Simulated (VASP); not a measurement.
# Sn25O48 (a cell with a defect) in VASP: notebook, part 2 of 3

VASP 6.6.1. Earlier steps stand in the parts before.

### Step 3. Single point, PBEsol

Contents of INCAR:

```
PREC = Accurate
ENCUT = 520
EDIFF = 1E-6
ISMEAR = -1
SIGMA = 0.05
LREAL = Auto
LASPH = True
NELM = 120
ALGO = Normal
ISIF = 2
LWAVE = False
LCHARG = False
GGA = PS
NELECT = 636.0
ISYM = -1
NBANDS = 361
GGA_COMPAT = False
```

Contents of KPOINTS:

```
explicit points
1
Reciprocal
  0.25000000   0.25000000   0.25000000 1
```

Contents of POSCAR:

```
Sn25O48
1.0
    9.5380920000      0.0000000000      0.0000000000
    0.0000000000      9.5380920000      0.0000000000
    0.0000000000      0.0000000000      9.6363030000
Sn O
25 48
Direct
    0.9832240000      0.9993280000      0.0116090000
    0.0062320000      0.9970700000      0.3340620000
    0.9832240000      0.9993240000      0.6564160000
    0.9896150000      0.5082620000      0.0051790000
    0.0073690000      0.4976140000      0.3340460000
    0.9896780000      0.5081000000      0.6629290000
    0.5148430000      0.9946370000      0.0051660000
    0.4971120000      0.0051180000      0.3340380000
    0.5149060000      0.9944690000      0.6628920000
    0.5211010000      0.5035250000      0.0116350000
    0.4981840000      0.5057040000      0.3340150000
    0.5211140000      0.5035130000      0.6564770000
    0.2520980000      0.2512590000      0.1710510000
    0.2523250000      0.2514500000      0.4970590000
    0.2235590000      0.1150640000      0.8336960000
    0.2522670000      0.7515050000      0.1671470000
    0.2521140000      0.7513450000      0.5009240000
    0.2521790000      0.7513310000      0.8340370000
    0.7522650000      0.2515110000      0.1709030000
    0.7521520000      0.2513360000      0.4971680000
    0.7522160000      0.2513990000      0.8340350000
    0.7521510000      0.7513040000      0.1726000000
    0.7523380000      0.7514030000      0.4954830000
    0.7522400000      0.7513620000      0.8340410000
    0.2810470000      0.3872460000      0.8344270000
    0.1402430000      0.1448280000      0.0222260000
    0.1556650000      0.1526590000      0.3340920000
    0.1401510000      0.1448670000      0.6452440000
    0.1552820000      0.6524700000      0.9970390000
    0.1610100000      0.6493910000      0.3338840000
    0.1553410000      0.6522500000      0.6710430000
    0.6605900000      0.1523910000      0.0017800000
    0.6477960000      0.1589320000      0.3338780000
    0.6605030000      0.1523570000      0.6663100000
    0.6565420000      0.6600110000      0.0016090000
    0.6534200000      0.6554210000      0.3341280000
    0.6564550000      0.6600500000      0.6662690000
    0.3643430000      0.3578750000      0.0230070000
    0.3486460000      0.3502150000      0.3340170000
    0.3642270000      0.3579280000      0.6457490000
    0.3490810000      0.8505720000      0.9969710000
    0.3433290000      0.8535080000      0.3341860000
    0.3491380000      0.8503500000      0.6710970000
    0.8440210000      0.3503640000      0.0017430000
    0.8564940000      0.3439690000      0.3341940000
    0.8439350000      0.3503350000      0.6663090000
    0.8480050000      0.8426750000      0.0018130000
    0.8510040000      0.8473550000      0.3339550000
    0.8479270000      0.8427020000      0.6664690000
    0.0992430000      0.4055580000      0.1622980000
    0.0995590000      0.4058270000      0.5057560000
    0.0763280000      0.4116390000      0.8341500000
    0.0929260000      0.8964230000      0.1662100000
    0.0923830000      0.8957890000      0.5019220000
    0.1125960000      0.9260520000      0.8339350000
    0.6087970000      0.4099440000      0.1760400000
    0.6081300000      0.4092860000      0.4920140000
    0.5967070000      0.4052160000      0.8340580000
    0.6005300000      0.9029620000      0.1728380000
    0.6006180000      0.9029990000      0.4951820000
    0.6049490000      0.8998610000      0.8340800000
    0.4048530000      0.0968620000      0.1623390000
    0.4051740000      0.0971400000      0.5057880000
    0.4283260000      0.0912470000      0.8339310000
    0.4120100000      0.6070640000      0.1661900000
    0.4114570000      0.6064210000      0.5018300000
    0.3917890000      0.5765610000      0.8341460000
    0.8963040000      0.0935820000      0.1761050000
    0.8956370000      0.0929330000      0.4919750000
    0.9077080000      0.0975260000      0.8340090000
    0.9038660000      0.5997430000      0.1728920000
    0.9039640000      0.5997870000      0.4952550000
    0.8995650000      0.6028900000      0.8340050000
```

Potentials or basis: VASP PAW PBE potentials, release 64 (Sn_d, O).

Run with:

```sh
$ cat potpaw_PBE.64/Sn_d/POTCAR potpaw_PBE.64/O/POTCAR > POTCAR
$ mpirun -np 1 vasp_std > vasp.out
```

It took 25 min on 1 thread of Intel Xeon 8259CL, shared host; peak memory 0.84 GiB.

It converged, with:

```yaml
Free_energy: -492.1037 eV
Largest_force: 0.068 eV/Å
```

Forces on the atoms (eV/Å):
```
Sn  -0.022 -0.005 -0.008
Sn  -0.014  0.005 -0.001
Sn  -0.024  0.000  0.006
Sn  -0.003  0.001  0.015
Sn  -0.025 -0.002  0.001
Sn  -0.001 -0.002 -0.004
Sn   0.007  0.001  0.015
Sn  -0.001 -0.002 -0.004
Sn   0.008  0.002 -0.010
Sn   0.025  0.003  0.004
Sn  -0.002 -0.009 -0.005
Sn   0.019  0.003 -0.004
Sn   0.005  0.003 -0.011
Sn   0.011  0.004 -0.002
Sn   0.014  0.055 -0.006
Sn   0.013  0.009  0.021
Sn   0.015  0.008 -0.019
Sn   0.012  0.005  0.004
Sn   0.003  0.003  0.015
Sn   0.003  0.001 -0.018
Sn   0.010  0.007  0.003
Sn   0.008  0.003  0.003
Sn   0.007  0.004 -0.004
Sn   0.012  0.005  0.003
Sn  -0.024 -0.063  0.004
O   -0.010  0.003  0.018
O   -0.025 -0.025 -0.002
O   -0.011  0.003 -0.020
O   -0.007 -0.014 -0.004
O   -0.013 -0.020  0.001
O   -0.005 -0.015  0.007
O   -0.002 -0.005 -0.006
O   -0.015 -0.015  0.000
O   -0.003 -0.005  0.006
O   -0.008  0.004 -0.017
O   -0.026 -0.025 -0.001
O   -0.007  0.005  0.013
O    0.003 -0.007  0.013
O    0.019  0.014 -0.002
O    0.002 -0.007 -0.015
O    0.003  0.014 -0.006
O    0.009  0.014  0.001
O    0.004  0.014  0.005
O    0.000  0.006 -0.007
O    0.022  0.014  0.001
O    0.000  0.004  0.008
O    0.006 -0.004 -0.011
O    0.026  0.022  0.002
O    0.006 -0.001  0.011
O    0.018 -0.011 -0.013
O    0.015 -0.011  0.013
O   -0.009 -0.017  0.001
O    0.021 -0.020 -0.016
O    0.021 -0.021  0.014
O   -0.006 -0.023  0.001
O    0.017 -0.022  0.012
O    0.020 -0.024 -0.010
O   -0.012  0.003 -0.001
O    0.007 -0.012  0.006
O    0.007 -0.011 -0.007
O   -0.006 -0.007  0.001
O   -0.018  0.010 -0.015
O   -0.013  0.012  0.017
O    0.004  0.019  0.001
O   -0.023  0.020 -0.019
O   -0.022  0.021  0.017
O    0.001  0.026  0.000
O   -0.017  0.018  0.010
O   -0.018  0.017 -0.008
O    0.003 -0.005  0.002
O   -0.008  0.013  0.004
O   -0.007  0.011 -0.004
O    0.001  0.000  0.000
```

Levels at points of the mesh, in eV from the Fermi level:
```
           k point  band 316  band 317  band 318  band 319  band 320  band 321
(0.25, 0.25, 0.25)     -2.23     -1.96     -0.57      0.57      1.54      1.75
```

Caveat: the cell carries a net charge on a neutralising background, which shifts energy and pressure; the cell is charged against a uniform background, so pressure and absolute levels hang on convention; the PAW data sets were made with another functional, which shifts forces and pressure a little; spin-orbit coupling is left out, which moves the levels of the heavy elements.

### Step 4. Single point, PBEsol

Changes to INCAR since step 3:

```diff
@@ -7,3 +7,3 @@
 LASPH = True
-NELM = 120
+NELM = 60
 ALGO = Normal
@@ -14,4 +14,4 @@
 NELECT = 636.0
-ISYM = -1
+ISYM = 0
 NBANDS = 361
-GGA_COMPAT = False
+NCORE = 4
```

Contents of KPOINTS:

```
Automatic mesh
0
Gamma
  1 1 1
  0.25 0.25 0.25
```

POSCAR is that of step 3.

Potentials or basis: VASP PAW PBE potentials, release 64 (Sn_d, O).

Run with:

```sh
$ cat potpaw_PBE.64/Sn_d/POTCAR potpaw_PBE.64/O/POTCAR > POTCAR
$ mpirun -np 4 vasp_std > vasp.out
```

OUTCAR:

```text
PREC = Accurate
   ENCUT = 520
   EDIFF = 1E-6
   ISMEAR = -1
   LREAL = Auto
   LASPH = True
   NELM = 60
   ISIF = 2
   GGA = PS
   NELECT = 636.0
   ISYM = 0

 ion  position               nearest neighbor table
   1  0.983  0.999  0.012-  47 1.98  68 2.00  26 2.04  53 2.07  70 2.08  55 2.22  15 3.07   2 3.12
                             3 3.42  22 3.59  19 3.60  24 3.66  21 3.68
   2  0.006  0.997  0.334-  53 2.05  54 2.06  48 2.06  27 2.06  68 2.06  69 2.07   3 3.11   1 3.12
                            17 3.68  16 3.69  23 3.71  22 3.71  13 3.72  14 3.72
   3  0.983  0.999  0.656-  49 1.98  69 2.00  28 2.04  54 2.07  70 2.08  55 2.22  15 3.06   2 3.11
                             1 3.42  23 3.58  20 3.60  24 3.66  21 3.68
   4  0.990  0.508  0.005-  71 2.01  44 2.05  52 2.06  73 2.07  50 2.08  29 2.10   5 3.18   6 3.30
                            25 3.43  22 3.62  24 3.64  19 3.70  21 3.72  16 3.75
   5  0.007  0.498  0.334-  45 2.05  30 2.06  51 2.07  50 2.07  71 2.08  72 2.08   4 3.18   6 3.18
                            13 3.67  14 3.67  17 3.73  19 3.73  16 3.73  20 3.73
   6  0.990  0.508  0.663-  72 2.01  46 2.05  52 2.06  73 2.07  51 2.08  31 2.10   5 3.18   4 3.30
                            25 3.43  23 3.62  24 3.64  20 3.70  21 3.72  17 3.75
   7  0.515  0.995  0.005-  59 2.01  32 2.05  64 2.06  61 2.07  62 2.08  41 2.10   8 3.18   9 3.30
                            15 3.43  22 3.62  24 3.64  19 3.70  21 3.72  16 3.75
   8  0.497  0.005  0.334-  33 2.05  42 2.06  62 2.07  63 2.07  60 2.08  59 2.08   9 3.18   7 3.18
                            14 3.67  13 3.67  16 3.73  20 3.73  17 3.73  19 3.73
   9  0.515  0.994  0.663-  60 2.01  34 2.05  64 2.06  61 2.07  63 2.08  43 2.10   8 3.18   7 3.30
                            15 3.43  23 3.62  24 3.64  20 3.70  21 3.72  17 3.75
  10  0.521  0.504  0.012-  35 1.98  56 2.00  38 2.04  65 2.07  58 2.08  67 2.22  25 3.06  11 3.11
                            12 3.42  22 3.58  19 3.60  24 3.66  21 3.68
  11  0.498  0.506  0.334-  66 2.05  65 2.06  36 2.06  39 2.06  57 2.06  56 2.07  10 3.11  12 3.12
                            16 3.69  17 3.69  22 3.71  23 3.71  14 3.72  13 3.72
  12  0.521  0.504  0.656-  37 1.98  57 2.00  40 2.04  66 2.07  58 2.08  67 2.22  25 3.07  11 3.12
                            10 3.42  23 3.59  20 3.61  24 3.66  21 3.68
  13  0.252  0.251  0.171-  27 2.05  39 2.05  38 2.05  26 2.06  62 2.07  50 2.07  14 3.14  25 3.50
                            15 3.51   5 3.67   8 3.67   2 3.72  11 3.72
  14  0.252  0.251  0.497-  39 2.05  27 2.05  28 2.05  40 2.06  51 2.07  63 2.07  13 3.14  15 3.51
                            25 3.51   5 3.67   8 3.67  11 3.72   2 3.72
  15  0.224  0.115  0.834-  64 1.97  28 2.00  26 2.00  55 2.09  25 2.65   3 3.06   1 3.07   9 3.43
                             7 3.43  18 3.48  14 3.51  13 3.51
  16  0.252  0.752  0.167-  65 2.05  53 2.05  30 2.07  42 2.07  41 2.11  29 2.11  18 3.21  17 3.22
                             2 3.69  11 3.69   8 3.73   5 3.73   7 3.75   4 3.75
  17  0.252  0.751  0.501-  54 2.05  66 2.05  42 2.07  30 2.07  31 2.11  43 2.11  18 3.21  16 3.22
                             2 3.68  11 3.69   5 3.73   8 3.73   6 3.75   9 3.75
  18  0.252  0.751  0.834-  29 2.05  43 2.05  31 2.05  41 2.05  55 2.13  67 2.13  16 3.21  17 3.21
                            15 3.48  25 3.48
  19  0.752  0.252  0.171-  56 2.04  68 2.04  33 2.06  45 2.06  44 2.08  32 2.08  20 3.14  21 3.25
                             1 3.60  10 3.60   4 3.70   7 3.70   5 3.73   8 3.73
  20  0.752  0.251  0.497-  69 2.04  57 2.04  45 2.06  33 2.06  34 2.08  46 2.08  19 3.14  21 3.25
                             3 3.60  12 3.61   9 3.70   6 3.70   8 3.73   5 3.73
  21  0.752  0.251  0.834-  46 2.07  32 2.07  44 2.07  34 2.07  58 2.09  70 2.09  20 3.25  19 3.25
                             1 3.68   3 3.68  12 3.68  10 3.68   7 3.72   6 3.72   9 3.72   4 3.72
  22  0.752  0.751  0.173-  48 2.04  36 2.04  71 2.05  59 2.05  47 2.07  35 2.07  23 3.11  24 3.26
[... 18 lines left out ...]
   TEBEG  =    0.0;   TEEND  =   0.0 temperature during run
   PSTRESS=    0.0 pullay stress
   NELECT =     636.0000    total number of electrons
   NUPDOWN=      -1.0000    fix difference up-down
   EMIN   =  10.00;   EMAX   =-10.00  energy-range for DOS
   EFERMI =   0.00;   METHOD = LEGACY
   ISMEAR =    -1;   SIGMA  =   0.05  broadening in eV -4-tet -1-fermi 0-gaus
   EFERMI_NEDOS =   21; number of points for ismear=-14 and -15
   IALGO  =     38    algorithm
   IMIX   =      4    mixing-type and parameters
     AMIX     =   0.40;   BMIX     =  1.00
     AMIX_MAG =   1.60;   BMIX_MAG =  1.00
  volume/ion in A,a.u.               =      12.01        81.04
  Fermi-wavevector in a.u.,A,eV,Ry     =   1.471011  2.779809 29.441302  2.163875
  Thomas-Fermi vector in A             =   2.586199
   LORBIT       =      0    0 simple, 1 ext, 2 COOP (PROOUT), +10 PAW based schemes
   GGA     = PS    functional components
   LHFCALC =     F    Hartree Fock is set to
   AEXX    =    0.0000 exact exchange contribution
   IVDW    =     0    specifies the selected vdW correction
   LEPSILON=     F    determine dielectric tensor
   LRPA    =     F    only Hartree local field effects (RPA)
 non-spin polarized calculation
  energy-cutoff  :      520.00
  volume of cell :      876.66
 maximum number of plane-waves:     23594
 NGX is ok and might be reduce to    70

 number of electron     635.9999952 magnetization

 Free energy of the ion-electron system (eV)
  ---------------------------------------------------
  ext. energy  EPLUGINS =         0.00000000
  ---------------------------------------------------
  free energy    TOTEN  =      -492.08476962 eV

  energy without entropy =     -492.08472855  energy(sigma->0) =     -492.08474908

 E-fermi :   7.9548     XC(G=0): -11.5232

 val. band max:        7.4117803048   @ k =  -0.2500   0.2500   0.2500
 cond. band min:       8.4815404066   @ k =  -0.2500   0.2500   0.2500
 fundamental gap:      1.0697601018
 Fermi energy:         7.9547555023

 k-point     1 :       0.2500    0.2500    0.2500
  band No.  band energies     occupation
      1     -15.0033      2.00000
      2     -14.9285      2.00000
      3     -14.8732      2.00000
      4     -14.8527      2.00000
      5     -14.7994      2.00000
      6     -14.7828      2.00000
[... 1321 lines left out ...]
    329      11.0761      0.00000
    330      11.1483      0.00000
 [bands above 330 left out]

------------------------ aborting loop because EDIFF is reached ----------------------------------------

  FORCE on cell =-STRESS in cart. coord.  units (eV):
  Direction    XX          YY          ZZ          XY          YZ          ZX
  --------------------------------------------------------------------------------------
  -------------------------------------------------------------------------------------
  Total       14.7609134      7.5867085     16.3586368      0.8590176     -0.0634957     -0.0312816
  in kB       26.9767951     13.8653398     29.8967673      1.5699260     -0.1160437     -0.0571698
  external PRESSURE =      23.5796341 kB  Pullay stress =       0.0000000 kB

 VOLUME and BASIS-vectors are now :
 -----------------------------------------------------------------------------
  energy-cutoff  :      520.00
  volume of cell :      876.66
      direct lattice vectors                 reciprocal lattice vectors
     9.538092000  0.000000000  0.000000000     0.104842771  0.000000000  0.000000000
     0.000000000  9.538092000  0.000000000     0.000000000  0.104842771  0.000000000
     0.000000000  0.000000000  9.636303000     0.000000000  0.000000000  0.103774238

 POSITION                                       TOTAL-FORCE (eV/Angst)
 -----------------------------------------------------------------------------------
      9.37808      9.53168      0.11187        -0.004772      0.010168     -0.009682
      0.05944      9.51015      3.21912        -0.008825      0.009381     -0.002974
      9.37808      9.53164      6.32542        -0.031970     -0.005190      0.016836
      9.43904      4.84785      0.04991         0.003022     -0.007604      0.000968
      0.07029      4.74629      3.21897        -0.019631     -0.007343      0.001586
      9.43964      4.84630      6.38818         0.009916     -0.005385      0.011056
[... 65 lines left out ...]
      8.62209      5.72082      4.77243        -0.016299      0.018143     -0.005923
      8.58013      5.75042      8.03672        -0.024422      0.030081      0.000824
 -----------------------------------------------------------------------------------
    total drift:                                0.131803      0.048040      0.034390

  FREE ENERGIE OF THE ION-ELECTRON SYSTEM (eV)
  ---------------------------------------------------
  free  energy   TOTEN  =      -492.0847696206 eV

  energy  without entropy=     -492.0847285471  energy(sigma->0) =     -492.08474908
```

Wall time 11 min (4 MPI ranks of Intel Xeon Platinum 8259CL at 2.50GHz (Skylake/Cascade Lake), shared host); peak memory 0.4 GiB.

Results:

```
Free energy   : -492.0848 eV
Largest force : 0.074 eV/Å
```

Forces on the atoms (eV/Å):
```
Sn  -0.005  0.010 -0.010
Sn  -0.009  0.009 -0.003
Sn  -0.032 -0.005  0.017
Sn   0.003 -0.008  0.001
Sn  -0.020 -0.007  0.002
Sn   0.010 -0.005  0.011
Sn  -0.003  0.005  0.000
Sn  -0.006  0.003 -0.004
Sn   0.002  0.010  0.004
Sn   0.033  0.009 -0.008
Sn  -0.008 -0.013 -0.003
Sn   0.002 -0.013 -0.002
Sn  -0.005 -0.009 -0.013
Sn   0.021  0.016  0.001
Sn   0.027  0.053  0.016
Sn   0.010  0.018  0.021
Sn   0.018 -0.001 -0.018
Sn   0.012  0.005  0.004
Sn   0.011  0.001  0.017
Sn  -0.005  0.004 -0.020
Sn   0.010  0.007  0.003
Sn   0.008  0.001  0.001
Sn   0.008  0.006 -0.002
Sn   0.012  0.005  0.003
Sn  -0.037 -0.061 -0.018
O   -0.003  0.015  0.041
O   -0.023 -0.023  0.010
O   -0.015 -0.001 -0.021
O   -0.003 -0.013  0.005
O   -0.010 -0.017  0.006
O    0.002 -0.004  0.011
O   -0.002  0.002 -0.002
O   -0.011 -0.013  0.005
O    0.005  0.005  0.010
O    0.002  0.013 -0.020
O   -0.019 -0.019  0.003
O    0.005  0.017  0.031
O    0.007 -0.004  0.014
O    0.017  0.012 -0.013
O   -0.004 -0.019 -0.038
O   -0.003  0.003 -0.010
O    0.006  0.011 -0.004
O    0.000  0.014 -0.003
O   -0.008 -0.004 -0.011
O    0.018  0.011 -0.004
O    0.000 -0.003  0.003
O   -0.006 -0.016 -0.029
O    0.018  0.016 -0.002
O   -0.004 -0.010  0.014
O    0.023 -0.008 -0.010
O    0.011 -0.015  0.011
O   -0.011 -0.016 -0.004
O    0.018 -0.035 -0.019
O    0.028 -0.015  0.010
O   -0.004 -0.028 -0.004
O    0.012 -0.030  0.015
O    0.031 -0.019 -0.007
O   -0.008  0.003  0.002
O    0.016 -0.020  0.008
O    0.017 -0.021 -0.009
O    0.020 -0.036  0.001
O   -0.014  0.014 -0.013
O   -0.018  0.008  0.014
O    0.006  0.018  0.006
O   -0.030  0.014 -0.015
O   -0.019  0.036  0.020
O   -0.001  0.032  0.005
O   -0.028  0.013  0.007
O   -0.013  0.025 -0.011
O   -0.001 -0.006 -0.001
O   -0.018  0.024  0.006
O   -0.016  0.018 -0.006
O   -0.024  0.030  0.001
```

Caveat: the cell carries a net charge on a neutralising background, which shifts energy and pressure; the cell is charged against a uniform background, so pressure and absolute levels hang on convention; the PAW data sets were made with another functional, which shifts forces and pressure a little; spin-orbit coupling is left out, which moves the levels of the heavy elements.

(Part 2 of 3 ends here.)
